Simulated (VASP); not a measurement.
# Nb (Im-3m) in VASP: single point with PBEsol

Aim: the single point of Nb with PBEsol.

Everything below comes from runs of VASP 6.6.1. Logs are shortened: lines on timing, memory, paths and dates and some standing lists are left out, and cuts for length are marked.

### Step 1. The cell of the first run

Symmetry: Im-3m, No. 229, cubic system. The conventional cell has a = 3.272 Å, b = 3.272 Å, c = 3.272 Å, α = 90.00°, β = 90.00°, γ = 90.00°. Within 3.7 Å of Nb (site symmetry m-3m) lie 14 Nb at 2.83 to 3.27 Å.

### Step 2. Single point, PBEsol

Input file INCAR:

```
SYSTEM = Nb
PREC = Accurate ; ENCUT = 500
EDIFF = 1E-6 ; ISMEAR = 0
SIGMA = 0.1 ; LREAL = .False.
LASPH = .True. ; NELM = 120
ALGO = Normal ; ISIF = 2
LWAVE = .False. ; LCHARG = .True.
GGA = PS ; LELF = .True.
LVHAR = .True. ; NBANDS = 12
GGA_COMPAT = .False.
```

Input file KPOINTS:

```
Automatic mesh
0
Gamma
  18 18 18
  0 0 0
```

Input file POSCAR:

```
Nb
1.0
   -1.6360727363      1.6360727363      1.6360727363
    1.6360727363     -1.6360727363      1.6360727363
    1.6360727363      1.6360727363     -1.6360727363
Nb
1
Direct
    0.0000000000      0.0000000000      0.0000000000
```

Potentials or basis: VASP PAW PBE potentials, release 64 (Nb_sv).

Command:

```sh
$ cat potpaw_PBE.64/Nb_sv/POTCAR > POTCAR
$ mpirun -np 1 vasp_std > vasp.out
```

OUTCAR:

```text
SYSTEM = Nb
   PREC = Accurate
   ENCUT = 500
   EDIFF = 1E-6
   ISMEAR = 0
   LREAL = .False.
   LASPH = .True.
   NELM = 120
   ISIF = 2
   GGA = PS

 ion  position               nearest neighbor table
   1  0.000  0.000  0.000-

  LATTYP: Found a body centered cubic cell.
 ALAT       =     3.2721454726

  Lattice vectors:

 A1 = (  -1.6360727363,   1.6360727363,   1.6360727363)
 A2 = (   1.6360727363,  -1.6360727363,   1.6360727363)
 A3 = (   1.6360727363,   1.6360727363,  -1.6360727363)

Analysis of symmetry for initial positions (statically):
=====================================================================
 Subroutine PRICEL returns:
 Original cell was already a primitive cell.

 Routine SETGRP: Setting up the symmetry group for a
 body centered cubic supercell.

 Subroutine GETGRP returns: Found 48 space group operations
 (whereof 48 operations were pure point group operations)
 out of a pool of 48 trial point group operations.

The static configuration has the point symmetry O_h .

Analysis of symmetry for dynamics (positions and initial velocities):
=====================================================================
 Subroutine PRICEL returns:
 Original cell was already a primitive cell.

 Routine SETGRP: Setting up the symmetry group for a
 body centered cubic supercell.

 Subroutine GETGRP returns: Found 48 space group operations
 (whereof 48 operations were pure point group operations)
 out of a pool of 48 trial point group operations.

The dynamic configuration has the point symmetry O_h .

 Subroutine INISYM returns: Found 48 space group operations
 (whereof 48 operations are pure point group operations),
 and found     1 'primitive' translations

----------------------------------------------------------------------------------------

                                     Primitive cell

  volume of cell :      17.5173

  direct lattice vectors                    reciprocal lattice vectors
    -1.636072736  1.636072736  1.636072736     0.000000000  0.305609885  0.305609885
     1.636072736 -1.636072736  1.636072736     0.305609885  0.000000000  0.305609885
     1.636072736  1.636072736 -1.636072736     0.305609885  0.305609885  0.000000000

  length of vectors
     2.833761104  2.833761104  2.833761104     0.432197643  0.432197643  0.432197643

  position of ions in fractional coordinates (direct lattice)
     0.000000000  0.000000000  0.000000000

  ion indices of the primitive-cell ions
   primitive index   ion index
                 1           1

----------------------------------------------------------------------------------------

 KPOINTS: Automatic mesh

Automatic generation of k-mesh.
 Grid dimensions read from file:
 generate k-points for:   18   18   18

 Generating k-lattice:

  Cartesian coordinates                     Fractional coordinates (reciprocal lattice)
     0.000000000  0.016978327  0.016978327     0.055555556  0.000000000  0.000000000
     0.016978327  0.000000000  0.016978327     0.000000000  0.055555556  0.000000000
     0.016978327  0.016978327  0.000000000     0.000000000  0.000000000  0.055555556

  Length of vectors
     0.024010980  0.024010980  0.024010980

  Shift w.r.t. Gamma in fractional coordinates (k-lattice)
     0.000000000  0.000000000  0.000000000

 Subroutine IBZKPT returns following result:
 ===========================================

 Found    195 irreducible k-points:

 Following reciprocal coordinates:
            Coordinates               Weight
  0.000000  0.000000  0.000000      1.000000
  0.055556  0.000000  0.000000     12.000000
  0.111111  0.000000  0.000000     12.000000
  0.166667  0.000000  0.000000     12.000000
  0.222222  0.000000  0.000000     12.000000
  0.277778  0.000000  0.000000     12.000000
[... 16 lines left out ...]
  0.333333  0.111111  0.000000     48.000000
  0.388889  0.111111  0.000000     48.000000
 [... further k-points ...]
   k-points           NKPTS =    195   k-points in BZ     NKDIM =    195   number of bands    NBANDS=     12
   number of dos      NEDOS =    301   number of ions     NIONS =      1
   total plane-waves  NPLWV =  13824
   dimension x,y,z NGX =    24 NGY =   24 NGZ =   24
   dimension x,y,z NGXF=    48 NGYF=   48 NGZF=   48
   ions per type =               1
   NGX,Y,Z   is equivalent  to a cutoff of  14.08, 14.08, 14.08 a.u.
   NGXF,Y,Z  is equivalent  to a cutoff of  28.16, 28.16, 28.16 a.u.
 SYSTEM =  Nb
   PREC   = accura    normal or accurate (medium, high low for compatibility)
   ISTART =      0    job   : 0-new  1-cont  2-samecut
   ICHARG =      2    charge: 1-file 2-atom 10-const
   ISPIN  =      1    spin polarized calculation?
   LNONCOLLINEAR =      F non collinear calculations
   LSORBIT =      F    spin-orbit coupling
   LASPH  =      T    aspherical Exc in radial PAW
   ENCUT  =  500.0 eV  36.75 Ry    6.06 a.u.   5.17  5.17  5.17*2*pi/ulx,y,z
   NELM   =    120;   NELMIN=  2; NELMDL= -5     # of ELM steps
   EDIFF  = 0.1E-05   stopping-criterion for ELM
   LREAL  =      F    real-space projection
   EDIFFG = 0.1E-04   stopping-criterion for IOM
   NSW    =      0    number of steps for IOM
   IBRION =     -1    ionic relax: 0-MD 1-quasi-New 2-CG
   NFREE  =      0    steps in history (QN), initial steepest desc. (CG)
   ISIF   =      2    stress and relaxation
   ISYM   =      2    0-nonsym 1-usesym 2-fastsym
   POTIM  = 0.5000    time-step for ionic-motion
   TEBEG  =    0.0;   TEEND  =   0.0 temperature during run
   PSTRESS=    0.0 pullay stress
   NELECT =      13.0000    total number of electrons
   NUPDOWN=      -1.0000    fix difference up-down
   EMIN   =  10.00;   EMAX   =-10.00  energy-range for DOS
   EFERMI =   0.00;   METHOD = LEGACY
   ISMEAR =     0;   SIGMA  =   0.10  broadening in eV -4-tet -1-fermi 0-gaus
   EFERMI_NEDOS =   21; number of points for ismear=-14 and -15
   IALGO  =     38    algorithm
   IMIX   =      4    mixing-type and parameters
     AMIX     =   0.40;   BMIX     =  1.00
     AMIX_MAG =   1.60;   BMIX_MAG =  1.00
  volume/ion in A,a.u.               =      17.52       118.21
  Fermi-wavevector in a.u.,A,eV,Ry     =   1.482177  2.800908 29.889932  2.196848
  Thomas-Fermi vector in A             =   2.595995
   LORBIT       =      0    0 simple, 1 ext, 2 COOP (PROOUT), +10 PAW based schemes
   GGA     = PS    functional components
   LHFCALC =     F    Hartree Fock is set to
   AEXX    =    0.0000 exact exchange contribution
   IVDW    =     0    specifies the selected vdW correction
   LEPSILON=     F    determine dielectric tensor
   LRPA    =     F    only Hartree local field effects (RPA)
 non-spin polarized calculation
 Gauss-broadening in eV      SIGMA  =   0.10
  energy-cutoff  :      500.00
  volume of cell :       17.52
 maximum number of plane-waves:       466
 NGX is ok and might be reduce to    24

 number of electron      13.0000001 magnetization

 Free energy of the ion-electron system (eV)
  ---------------------------------------------------
  ext. energy  EPLUGINS =         0.00000000
  ---------------------------------------------------
  free energy    TOTEN  =       -10.95523985 eV

  energy without entropy =      -10.94737629  energy(sigma->0) =      -10.95130807

 E-fermi :  11.4207     XC(G=0): -12.7746

 val. band max:       11.4187278174   @ k =   0.2778   0.1111   0.0556
 cond. band min:      11.4227841545   @ k =   0.3333   0.1667   0.1667
 fundamental gap:      0.0040563371
 Fermi energy:        11.4207020563

 k-point     1 :       0.0000    0.0000    0.0000
  band No.  band energies     occupation
      1     -42.8006      2.00000
      2     -18.0531      2.00000
      3     -18.0531      2.00000
      4     -18.0531      2.00000
      5       5.4146      2.00000
      6      11.7927      0.00000
      7      11.7927      0.00000
      8      11.7927      0.00000
      9      14.7966      0.00000
     10      14.7966      0.00000
     11      25.7243      0.00000
     12      25.7243      0.00000

 k-point     2 :       0.0556    0.0000    0.0000
  band No.  band energies     occupation
      1     -42.7924      2.00000
      2     -18.1020      2.00000
      3     -18.0678      2.00000
      4     -18.0536      2.00000
      5       5.5474      2.00000
      6      11.7096      0.00004
      7      11.7736      0.00000
      8      11.9197      0.00000
      9      14.6648      0.00000
     10      14.7962      0.00000
     11      25.8368      0.00000
     12      25.9536      0.00000

 k-point     3 :       0.1111    0.0000    0.0000
  band No.  band energies     occupation
      1     -42.7689      2.00000
      2     -18.2412      2.00000
      3     -18.1100      2.00000
      4     -18.0548      2.00000
      5       5.9272      2.00000
      6      11.4803      0.39967
      7      11.6928      0.00012
      8      12.2964      0.00000
      9      14.3849      0.00000
     10      14.8020      0.00000
     11      26.1168      0.00000
     12      26.6196      0.00000
[... 286 lines left out ...]
 k-point    23 :       0.3333    0.1111    0.0000
  band No.  band energies     occupation
      1     -42.5467      2.00000
      2     -19.3503      2.00000
      3     -18.5162      2.00000
      4     -18.1305      2.00000
      5       8.0885      2.00000
      6       9.9554      2.00000
      7      12.0187      0.00000
      8      14.5720      0.00000
      9      15.6213      0.00000
     10      17.5672      0.00000
     11      24.2247      0.00000
     12      25.1299      0.00000

 k-point    24 :       0.3889    0.1111    0.0000
  band No.  band energies     occupation
      1     -42.5235      2.00000
      2     -19.4529      2.00000
      3     -18.5649      2.00000
      4     -18.1329      2.00000
      5       7.9841      2.00000
      6       9.8295      2.00000
      7      12.6287      0.00000
      8      14.6943      0.00000
      9      15.8295      0.00000
     10      18.4375      0.00000
     11      23.6548      0.00000
     12      24.2305      0.00000

 [... further k-points ...]

------------------------ aborting loop because EDIFF is reached ----------------------------------------

  FORCE on cell =-STRESS in cart. coord.  units (eV):
  Direction    XX          YY          ZZ          XY          YZ          ZX
  --------------------------------------------------------------------------------------
  -------------------------------------------------------------------------------------
  Total       -0.0343806     -0.0343806     -0.0343806      0.0000000      0.0000000     -0.0000000
  in kB       -3.1445353     -3.1445353     -3.1445353      0.0000000      0.0000000     -0.0000000
  external PRESSURE =      -3.1445353 kB  Pullay stress =       0.0000000 kB

 VOLUME and BASIS-vectors are now :
 -----------------------------------------------------------------------------
  energy-cutoff  :      500.00
  volume of cell :       17.52
      direct lattice vectors                 reciprocal lattice vectors
    -1.636072736  1.636072736  1.636072736     0.000000000  0.305609885  0.305609885
     1.636072736 -1.636072736  1.636072736     0.305609885  0.000000000  0.305609885
     1.636072736  1.636072736 -1.636072736     0.305609885  0.305609885  0.000000000

 POSITION                                       TOTAL-FORCE (eV/Angst)
 -----------------------------------------------------------------------------------
      0.00000      0.00000      0.00000        -0.000000      0.000000     -0.000000
 -----------------------------------------------------------------------------------
    total drift:                                0.000000      0.000000      0.000000

  FREE ENERGIE OF THE ION-ELECTRON SYSTEM (eV)
  ---------------------------------------------------
  free  energy   TOTEN  =       -10.9552398454 eV

  energy  without entropy=      -10.9473762921  energy(sigma->0) =      -10.95130807
```

Wall time 35 s (1 thread of Intel Xeon 8481C, shared host); peak memory 0.16 GiB.

Results:

```yaml
Free_energy: -10.9552 eV
Pressure: -0.3 GPa
Band_gap_on_the_k_mesh: zero (an odd number of electrons rules out a gap without spin polarisation)
```

Caveat: the PAW data sets were made with another functional, which shifts forces and pressure a little.
